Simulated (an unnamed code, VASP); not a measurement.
## Fe in VASP and in the unnamed code

The input INCAR:

```
PREC = Accurate
ENCUT = 690
EDIFF = 1E-6
ISMEAR = -1
SIGMA = 0.1
LREAL = False
LASPH = True
NELM = 120
ALGO = Normal
ISIF = 2
LWAVE = False
LCHARG = False
GGA = PE
NBANDS = 23
GGA_COMPAT = False
```

Contents of KPOINTS:

```
Automatic mesh
0
Gamma
  24 24 13
```

The input POSCAR:

```
Fe
1.0
    2.3940765016      0.0000000000      0.0000000000
   -1.1970382508      2.0733310690      0.0000000000
    0.0000000000      0.0000000000      3.7858757493
Fe
2
Direct
    0.3333333333      0.6666666667      0.2500000000
    0.6666666667      0.3333333333      0.7500000000
```

Input for the unnamed code:

```yaml
crystal:
  lattice:
    - [2.3940765016, 0.0, 0.0]
    - [-1.1970382508, 2.073331069, 0.0]
    - [0.0, 0.0, 3.7858757493]
  atoms:
    - { symbol: Fe, position: [0.3333333333, 0.6666666667, 0.25] }
    - { symbol: Fe, position: [0.6666666667, 0.3333333333, 0.75] }
hamiltonian:
  xc: pbe
  pseudopotentials:
    kind: paw
    paw:
      Fe: "pseudopotentials/Fe.paw"
basis:
  ecutwfc: 420
  fft_grid_basis: typed
kpoints:
  mp_grid: { grid: [24, 24, 13], shift: [0, 0, 0] }
magnetization:
  spin_polarized: false
scf:
  occupations: { method: fermi_dirac, width: 0.1 }
output:
  stress: true
```

Alike in both runs: task single point; functional PBE; k mesh 24 × 24 × 13; occupations fermi-dirac, width 0.1 eV; no spin polarisation.

```csv
,VASP,unnamed code
version,VASP 6.6.1,unnamed code
potentials or method,"VASP PAW PBE potentials, release 64 (Fe_sv)","plane waves (420 eV) with PAW, scalar-relativistic"
plane-wave cutoff (eV),690,420
valence electrons in the cell,32,32
```

```csv
,VASP,unnamed code,unnamed code less VASP
pressure (GPa),27.1,29.1,+2.02
"traceless stress, the component that is largest in VASP (GPa)",0.82,0.85,+0.028
```

With one functional, cell and mesh, what is left measures potentials, basis and numerics.
